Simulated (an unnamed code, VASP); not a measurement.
## Two plane-wave programs on Al2InN3

INCAR

```
SYSTEM = Al2InN3
PREC = Accurate ; ENCUT = 600
EDIFF = 1E-6 ; ISMEAR = 0
SIGMA = 0.1 ; LREAL = .FALSE.
LASPH = .TRUE. ; NELM = 120
ALGO = Normal ; ISIF = 2
LWAVE = .FALSE. ; LCHARG = .FALSE.
GGA = PE ; NBANDS = 46
GGA_COMPAT = .FALSE.
```

File KPOINTS:

```
Automatic mesh
0
G
  4 4 4
  0 0 0
```

Contents of POSCAR:

```
Al2InN3
1.0
   -3.2563731590      3.2563731590      0.0000000000
    3.2563731590      3.2563731590      0.0000000000
    1.6281865795     -1.6281865795     -6.9377251476
Al In N
4 2 6
Direct
    0.8251642737      0.5000000000      0.6503285475
    0.3251642737      1.0000000000      0.6503285475
    0.6748357263      0.0000000000      0.3496714525
    0.1748357263      0.5000000000      0.3496714525
    0.5000000000      0.5000000000      0.0000000000
    0.0000000000      0.0000000000      0.0000000000
    0.3514337206      0.2500000000      0.2028674413
    0.8514337206      0.7500000000      0.2028674413
    0.6485662794      0.2500000000      0.7971325587
    0.1485662794      0.7500000000      0.7971325587
    1.0000000000      0.2500000000      0.5000000000
    0.5000000000      0.7500000000      0.5000000000
```

Input for the unnamed code:

```yaml
crystal:
  lattice:
    - [-3.2563731572, 3.2563731572, 0.0]
    - [3.2563731572, 3.2563731572, 0.0]
    - [1.6281865786, -1.6281865786, -6.9377251537]
  atoms:
    - { symbol: Al, position: [0.3251642737, 1.0, 0.6503285475] }
    - { symbol: Al, position: [0.8251642737, 0.5, 0.6503285475] }
    - { symbol: Al, position: [0.6748357263, 0.0, 0.3496714525] }
    - { symbol: Al, position: [0.1748357263, 0.5, 0.3496714525] }
    - { symbol: In, position: [0.5, 0.5, 0.0] }
    - { symbol: In, position: [0.0, 0.0, 0.0] }
    - { symbol: "N", position: [0.3514337206, 0.25, 0.2028674412] }
    - { symbol: "N", position: [0.8514337206, 0.75, 0.2028674412] }
    - { symbol: "N", position: [0.6485662794, 0.25, 0.7971325588] }
    - { symbol: "N", position: [0.1485662794, 0.75, 0.7971325588] }
    - { symbol: "N", position: [1.0, 0.25, 0.5] }
    - { symbol: "N", position: [0.5, 0.75, 0.5] }
basis:
  ecutwfc: 420
kpoints:
  mp_grid: { grid: [4, 4, 4] }
hamiltonian:
  xc: pbe
scf:
  occupations: { method: gaussian, width: 0.1 }
  lower_state_search: "off"
output:
  forces: true
  stress: true
  eigenvalues: true
```

Alike in both runs: task single point; functional PBE; k mesh 4 × 4 × 4; occupations gaussian, width 0.1 eV; no spin polarisation.

|  | VASP | unnamed code |
| --- | --- | --- |
| version | VASP 6.6.1 | unnamed code |
| potentials or method | VASP PAW PBE potentials, release 64 (Al, In_d, N) | scalar-relativistic, plane waves, PAW |
| plane-wave cutoff (eV) | 600 | 420 |
| valence electrons in the cell | 68 | 68 |

```tsv
	VASP	unnamed code	unnamed code less VASP
gap on the k mesh at the Fermi level (eV)	1.63	1.64	+0.002
least direct gap on the mesh (eV)	1.63	1.64	+0.002
pressure (GPa)	-0.2	0.0	+0.18
rms of the force components (eV/Å)	0.011	0.000	-0.0110
```

Run times:

|  | unnamed code | VASP |
| --- | --- | --- |
| wall time | 15 s | not given |
| run on | 1 thread | 1 core |
| processor | Intel Xeon at 2.5 GHz (Skylake/Cascade Lake) | virtual AMD Turin |
| launch command | `dft run input.yaml --threads 1 --pin off --max-ram 2560MiB --backend cpu --events-out ev --progress --plain --runs-dir out` | `mpirun -np 1 vasp_std > vasp.out` |

Each run was timed once on a shared host, so it is rough. A run may also have computed things that aren't shown. The unnamed code was a development build. These times show the scale of the cost.
